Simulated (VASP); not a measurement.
Write the native input for VASP 6.6.1 that does the following.

| Property | Result |
| --- | --- |
| Task | single point |
| Functional | PBE |
| Potentials or basis | VASP PAW PBE potentials, release 64 (B, Rh_pv) |
| Cutoff | 500 eV |
| k mesh | 12 × 12 × 12 |
| Occupations | gaussian, width 0.01 eV |
| Spin | no spin polarisation |
| Dipole correction | no |
| Further INCAR settings | ALGO = Normal; EDIFF = 1e-06; NBANDS = 20 |

The structure of B3Rh lies in POSCAR:

```
B3Rh
1.0
    3.1922113065      0.0000000000      0.0000000000
    0.0000000000      3.1922113065      0.0000000000
    0.0000000000      0.0000000000      3.1922113065
B Rh
3 1
Direct
    0.5000000000      0.0000000000      0.5000000000
    0.0000000000      0.5000000000      0.5000000000
    0.5000000000      0.5000000000      0.0000000000
    0.0000000000      0.0000000000      0.0000000000
```

The cell was generated, and may not be a known phase.

The input as run:

INCAR

```
  PREC = Accurate
  ENCUT = 500
  EDIFF = 1E-6
  ISMEAR = 0
  SIGMA = 0.01
  LREAL = F
  LASPH = T
  NELM = 120
  ALGO = Normal
  ISIF = 2
  LWAVE = F
  LCHARG = F
  GGA = PE
  NBANDS = 20
  GGA_COMPAT = F
```

KPOINTS

```
Automatic mesh
0
Gamma
  12 12 12
```

Potentials or basis: VASP PAW PBE potentials, release 64 (B, Rh_pv).

Run with:

```bash
$ cat potpaw_PBE.64/B/POTCAR potpaw_PBE.64/Rh_pv/POTCAR > POTCAR
$ mpirun -np 1 vasp_std > vasp.out
```

Results of the run:

The pressure is 0.1 GPa and the band gap on the k mesh is zero (bands 12 and 13 overlap by 0.30 eV).

Run time: 24 s on 1 thread of Intel(R) Xeon(R) Processor (Emerald Rapids), with other jobs on the host, peak memory 0.17 GiB.
